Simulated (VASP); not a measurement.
# HfO2 (P1) in VASP: single point with PBE

Aim: the single point of HfO2 with PBE.

Program: VASP 6.6.1. These are calculated values, not measurements. Logs are shortened: lines on timing, memory, paths and dates and some standing lists are left out, and cuts for length are marked.

### 1 The cell of the first run

The typed cell holds 12 atoms: a = 5.098 Å, b = 5.098 Å, c = 5.098 Å, α = 90.00°, β = 90.00°, γ = 90.00°.

### 2 Single point, PBE (atoms moved at random)

The input, INCAR:

```
SYSTEM = HfO2
PREC = Accurate
ENCUT = 520
EDIFF = 1E-6
ISMEAR = 0
SIGMA = 0.05
LREAL = .False.
LASPH = .True.
NELM = 60
ALGO = Normal
ISIF = 2
LWAVE = .False.
LCHARG = .False.
GGA = PE
NBANDS = 56
```

The input, KPOINTS:

```
Automatic mesh
0
Gamma
  6 6 6
  0 0 0
```

The input, POSCAR:

```
HfO2
1.0
    5.0976115224      0.0000000000      0.0000000000
    0.0000000000     -5.0976115224      0.0000000000
    0.0000000000      0.0000000000     -5.0976115224
Hf O
4 8
Direct
   -0.0030753734     -0.0029185240      0.0087229598
    0.5043654917      0.5008121546      0.0004571344
    0.4966540493      0.0049721289      0.4908958613
    0.0018156327      0.4965292769      0.4893396571
    0.2503814986      0.2422385132      0.2477152986
    0.7528264774      0.7488632415      0.2472183326
    0.7414937870      0.2535997996      0.7546330426
    0.2465232352      0.7466200216      0.7509045717
    0.7518420243      0.7478367324      0.7432667056
    0.2458630645      0.2527027443      0.7562150330
    0.2547984540      0.7507094372      0.2538200213
    0.7565116587      0.2580344738      0.2568113819
```

Potentials or basis: VASP PAW PBE potentials, release 64 (Hf_pv, O).

Launch:

```bash
$ cat potpaw_PBE.64/Hf_pv/POTCAR potpaw_PBE.64/O/POTCAR > POTCAR
$ mpirun -np 1 vasp_std > vasp.out
```

OUTCAR:

```text
SYSTEM = HfO2
   PREC = Accurate
   ENCUT = 520
   EDIFF = 1E-6
   ISMEAR = 0
   LREAL = .False.
   LASPH = .True.
   NELM = 60
   ISIF = 2
   GGA = PE

 ion  position               nearest neighbor table
   1  0.997  0.997  0.009-   6 2.15   5 2.17  11 2.21  12 2.21  10 2.23   8 2.23   9 2.24   7 2.25
                             4 3.53   4 3.54   3 3.54   3 3.54   2 3.56   2 3.59   2 3.62   2 3.65
   2  0.504  0.501  0.000-   7 2.15   6 2.19  10 2.21  12 2.21   9 2.21  11 2.22   8 2.22   5 2.24
                             3 3.56   4 3.56   1 3.56   4 3.57   3 3.59   1 3.59   1 3.62   3 3.62
   3  0.497  0.005  0.491-   5 2.14  11 2.16  12 2.20   6 2.23   7 2.23  10 2.25   9 2.25   8 2.26
                             1 3.54   1 3.54   2 3.56   4 3.56   2 3.59   4 3.59   4 3.62   2 3.62
   4  0.002  0.497  0.489-  12 2.11  11 2.19   6 2.19   5 2.19   9 2.22  10 2.22   8 2.23   7 2.26
                             1 3.53   1 3.54   2 3.56   3 3.56   2 3.57   3 3.59   3 3.62   2 3.64
   5  0.250  0.242  0.248-   3 2.14   1 2.17   4 2.19   2 2.24
   6  0.753  0.749  0.247-   1 2.15   2 2.19   4 2.19   3 2.23
   7  0.741  0.254  0.755-   2 2.15   3 2.23   1 2.25   4 2.26
   8  0.247  0.747  0.751-   2 2.22   4 2.23   1 2.23   3 2.26
   9  0.752  0.748  0.743-   2 2.21   4 2.22   1 2.24   3 2.25
  10  0.246  0.253  0.756-   2 2.21   4 2.22   1 2.23   3 2.25
  11  0.255  0.751  0.254-   3 2.16   4 2.19   1 2.21   2 2.22
  12  0.757  0.258  0.257-   4 2.11   3 2.20   1 2.21   2 2.21

  LATTYP: Found a simple cubic cell.
 ALAT       =     5.0976115224

  Lattice vectors:

 A1 = (   5.0976115224,   0.0000000000,   0.0000000000)
 A2 = (   0.0000000000,  -5.0976115224,   0.0000000000)
 A3 = (   0.0000000000,   0.0000000000,  -5.0976115224)

Analysis of symmetry for initial positions (statically):
=====================================================================
 Subroutine PRICEL returns:
 Original cell was already a primitive cell.

 Routine SETGRP: Setting up the symmetry group for a
 simple cubic supercell.

 Subroutine GETGRP returns: Found  1 space group operations
 (whereof  1 operations were pure point group operations)
 out of a pool of 48 trial point group operations.

The static configuration has the point symmetry C_1 .

Analysis of symmetry for dynamics (positions and initial velocities):
=====================================================================
 Subroutine PRICEL returns:
 Original cell was already a primitive cell.

 Routine SETGRP: Setting up the symmetry group for a
 simple cubic supercell.

 Subroutine GETGRP returns: Found  1 space group operations
[... 133 lines left out ...]
   PSTRESS=    0.0 pullay stress
   NELECT =      88.0000    total number of electrons
   NUPDOWN=      -1.0000    fix difference up-down
   EMIN   =  10.00;   EMAX   =-10.00  energy-range for DOS
   EFERMI =   0.00;   METHOD = LEGACY
   ISMEAR =     0;   SIGMA  =   0.05  broadening in eV -4-tet -1-fermi 0-gaus
   EFERMI_NEDOS =   21; number of points for ismear=-14 and -15
   IALGO  =     38    algorithm
   IMIX   =      4    mixing-type and parameters
     AMIX     =   0.40;   BMIX     =  1.00
     AMIX_MAG =   1.60;   BMIX_MAG =  1.00
  volume/ion in A,a.u.               =      11.04        74.49
  Fermi-wavevector in a.u.,A,eV,Ry     =   1.428463  2.699404 27.762776  2.040506
  Thomas-Fermi vector in A             =   2.548522
   LORBIT       =      0    0 simple, 1 ext, 2 COOP (PROOUT), +10 PAW based schemes
   GGA     = PE    functional components
   LHFCALC =     F    Hartree Fock is set to
   AEXX    =    0.0000 exact exchange contribution
   IVDW    =     0    specifies the selected vdW correction
   LEPSILON=     F    determine dielectric tensor
   LRPA    =     F    only Hartree local field effects (RPA)
 non-spin polarized calculation
 Gauss-broadening in eV      SIGMA  =   0.05
  energy-cutoff  :      520.00
  volume of cell :      132.46
 maximum number of plane-waves:      3596
 NGX is ok and might be reduce to    40
   NGX = 19   NGY = 19   NGZ = 19

 number of electron      87.9999995 magnetization

 Free energy of the ion-electron system (eV)
  ---------------------------------------------------
  ext. energy  EPLUGINS =         0.00000000
  ---------------------------------------------------
  free energy    TOTEN  =      -120.78215566 eV

  energy without entropy =     -120.78215566  energy(sigma->0) =     -120.78215566

 E-fermi :   4.4982     XC(G=0): -11.7508

 val. band max:        4.2736388180   @ k =   0.0000   0.0000   0.0000
 cond. band min:       7.8433612020   @ k =   0.0000   0.0000   0.0000
 fundamental gap:      3.5697223840
 Fermi energy:         4.4981595534

 k-point     1 :       0.0000    0.0000    0.0000
  band No.  band energies     occupation
      1     -26.0606      2.00000
      2     -26.0593      2.00000
      3     -26.0544      2.00000
      4     -25.7756      2.00000
      5     -25.7579      2.00000
      6     -25.7499      2.00000
[... 1405 lines left out ...]
     55      11.2545      0.00000
     56      11.4401      0.00000

 [... further k-points ...]
[... 5 lines left out ...]
  --------------------------------------------------------------------------------------
  -------------------------------------------------------------------------------------
  Total       -2.4021940     -2.3348144     -2.8032716     -0.4353067      0.5173369     -0.6661521
  in kB      -29.0548378    -28.2398733    -33.9059211     -5.2650885      6.2572544     -8.0571931
  external PRESSURE =     -30.4002107 kB  Pullay stress =       0.0000000 kB

 VOLUME and BASIS-vectors are now :
 -----------------------------------------------------------------------------
  energy-cutoff  :      520.00
  volume of cell :      132.46
      direct lattice vectors                 reciprocal lattice vectors
     5.097611522  0.000000000  0.000000000     0.196170304  0.000000000  0.000000000
     0.000000000 -5.097611522  0.000000000     0.000000000 -0.196170304  0.000000000
     0.000000000  0.000000000 -5.097611522     0.000000000  0.000000000 -0.196170304

 POSITION                                       TOTAL-FORCE (eV/Angst)
 -----------------------------------------------------------------------------------
      5.08193     -5.08273     -0.04447         0.241355      0.129800      1.504151
      2.57106     -2.55295     -0.00233        -0.244561     -0.201763      1.286042
      2.53175     -0.02535     -2.50240         0.052601      0.360588     -1.567926
      0.00926     -2.53111     -2.49446         0.175659     -0.438327     -1.664610
      1.27635     -1.23484     -1.26276         0.252816     -0.384254     -0.191711
      3.83762     -3.81741     -1.26022        -0.084619     -0.451018      0.148883
      3.77985     -1.29275     -3.84683         0.252482      0.415873     -0.055819
      1.25668     -3.80598     -3.82782         0.331400     -0.398912     -0.208967
      3.83260     -3.81218     -3.78888        -0.198318     -0.226425     -0.182356
      1.25331     -1.28818     -3.85489        -0.095387      0.265789      0.554065
      1.29886     -3.82683     -1.29388        -0.233885      0.306514      0.123491
      3.85640     -1.31536     -1.30912        -0.449542      0.622133      0.254758
 -----------------------------------------------------------------------------------
    total drift:                               -0.000371     -0.000350      0.000006

  FREE ENERGIE OF THE ION-ELECTRON SYSTEM (eV)
  ---------------------------------------------------
  free  energy   TOTEN  =      -120.7821556605 eV

  energy  without entropy=     -120.7821556605  energy(sigma->0) =     -120.78215566
```

Run time: 6.3 min. Hardware: 1 thread of AMD EPYC 9R45 (Zen 5), shared host; peak memory 0.63 GiB.

Results:

* Free energy: -120.7822 eV
* Pressure: -3.0 GPa
* Largest force: 1.730 eV/Å
* Band gap on the k mesh: 3.57 eV

Forces in eV/Å, atoms in the order of the input:
```
Hf   0.241  0.130  1.504
Hf  -0.245 -0.202  1.286
Hf   0.053  0.361 -1.568
Hf   0.176 -0.438 -1.665
O    0.253 -0.384 -0.192
O   -0.085 -0.451  0.149
O    0.252  0.416 -0.056
O    0.331 -0.399 -0.209
O   -0.198 -0.226 -0.182
O   -0.095  0.266  0.554
O   -0.234  0.307  0.123
O   -0.450  0.622  0.255
```

Caveat: the cell differs from its parent crystal (atoms moved at random); the cell stands under tension; spin-orbit coupling is left out, which moves the levels of the heavy elements; forces of over 1 eV/Å act on the atoms, so gaps and moduli don't describe the material at rest. A k mesh can miss the band edges.
